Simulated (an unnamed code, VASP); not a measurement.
## Two plane-wave programs on GaAs

```xyz
2
Lattice="0.0000 2.5094 2.5094 2.5094 0.0000 2.5094 2.5094 2.5094 0.0000" Properties=species:S:1:pos:R:3 pbc="T T T"
Ga    0.0000    0.0000    0.0000
As    2.5094    2.5094    2.5094
```

Alike in both runs: task relaxation of cell and atoms; functional PBEsol; k mesh 13 × 13 × 13; occupations fermi-dirac, width 0.08 eV; no spin polarisation.

|  | VASP | unnamed code |
| --- | --- | --- |
| version | VASP 6.6.1 | unnamed code |
| potentials or method | VASP PAW PBE potentials, release 64 (Ga_d, As) | PAW with the unnamed code's default frozen-core files, scalar-relativistic |
| plane-wave cutoff (eV) | 600 | 420 |
| valence electrons in the cell | 18 | 28 |

```csv
,VASP,unnamed code,unnamed code less VASP
relaxed volume (Å³/atom),18.71,18.65,-0.058
relaxed cell length with the largest relative difference (Å),3.755,3.751,-0.0039
```

VASP's potentials were made for PBE, not for PBEsol. VASP's potentials hold 18 valence electrons a cell and the unnamed code's 28, so a difference there can come from the potentials and not from the codes.

Noted on VASP's run: the volume moved by over 15 %.

How long it took:

|  | VASP | unnamed code |
| --- | --- | --- |
| wall time | not given | 9.5 s |
| run on | 1 core | 1 thread |
| processor | Intel Xeon Platinum 8488C (Sapphire Rapids) | Intel Xeon 6975P-C (Granite Rapids) |
| launch command | `mpirun -np 1 vasp_std > vasp.out` | `dft run input.yaml --threads 1 --pin off --max-ram 2048MiB --backend cpu --events-out ev --progress --plain --runs-dir out` |

Each run was timed once on a shared host, so it is rough. The unnamed code's time covers its whole relaxation, of 7 steps. The unnamed code was a development build.
